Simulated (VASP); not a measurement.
Set up this calculation in VASP 6.6.1, as the native input.

| Quantity | Value |
| --- | --- |
| Task | single point |
| Functional | PBE |
| Potentials or basis | VASP PAW PBE potentials, release 64 (Si, Ni) |
| Cutoff | 520 eV |
| k mesh | 7 × 7 × 7 |
| Occupations | gaussian, width 0.1 eV |
| Spin | no spin polarisation |
| Dipole correction | no |
| Further INCAR settings | ALGO = Fast; EDIFF = 1e-07; NBANDS = 65 |

The structure of Si3Ni4 lies in POSCAR:

```
Si3Ni4
1.0
   -6.0202420000      0.1354260000     -0.0818980000
   -3.1454520000      3.1440580000     -4.8183220000
   -3.0010270000     -2.8912400000     -4.7371010000
Si Ni
6 8
Direct
    0.7015035523      0.3438687128      0.7975057396
    0.1387089266      0.2915028188      0.8603810736
    0.6388057037      0.7915354549      0.3602663206
    0.2014292014      0.8439733152      0.2973854038
    0.1147880939      0.4479962838      0.3846093935
    0.6147821124      0.9479855626      0.8846142068
    0.4505349799      0.6069531043      0.0476511436
    0.8762304273      0.5406667276      0.1227799436
    0.3760701254      0.0405699258      0.6229537394
    0.9505535627      0.1069299074      0.5476968784
    0.8584612810      0.7002931951      0.6407245179
    0.2818245128      0.6495178232      0.7168411111
    0.7816442280      0.1495132793      0.2170973656
    0.3584244367      0.2003356675      0.1407179602
```

This cell differs from its parent crystal: atoms taken out.

One way to write it, as run:

INCAR

```
  PREC = Accurate
  ENCUT = 520
  EDIFF = 1E-7
  ISMEAR = 0
  SIGMA = 0.1
  LREAL = False
  LASPH = True
  NELM = 60
  ALGO = Fast
  ISIF = 2
  LWAVE = False
  LCHARG = False
  GGA = PE
  NBANDS = 65
  KPAR = 2
```

KPOINTS

```
Automatic mesh
0
Gamma
  7 7 7
```

Potentials or basis: VASP PAW PBE potentials, release 64 (Si, Ni).

Launch:

```sh
$ cat potpaw_PBE.64/Si/POTCAR potpaw_PBE.64/Ni/POTCAR > POTCAR
$ mpirun -np 2 vasp_std > vasp.out
```

Results of the run:

The pressure is 0.2 GPa. The largest force is 0.061 eV/Å and the band gap on the k mesh is zero (bands 52 and 53 overlap by 0.81 eV).

Caveat: the cell differs from its parent crystal (atoms taken out).

Wall time 21 min on 2 MPI ranks on AMD EPYC 9R45 96-Core Processor (Zen 5) (shared host), peak memory 1.3 GiB a rank.
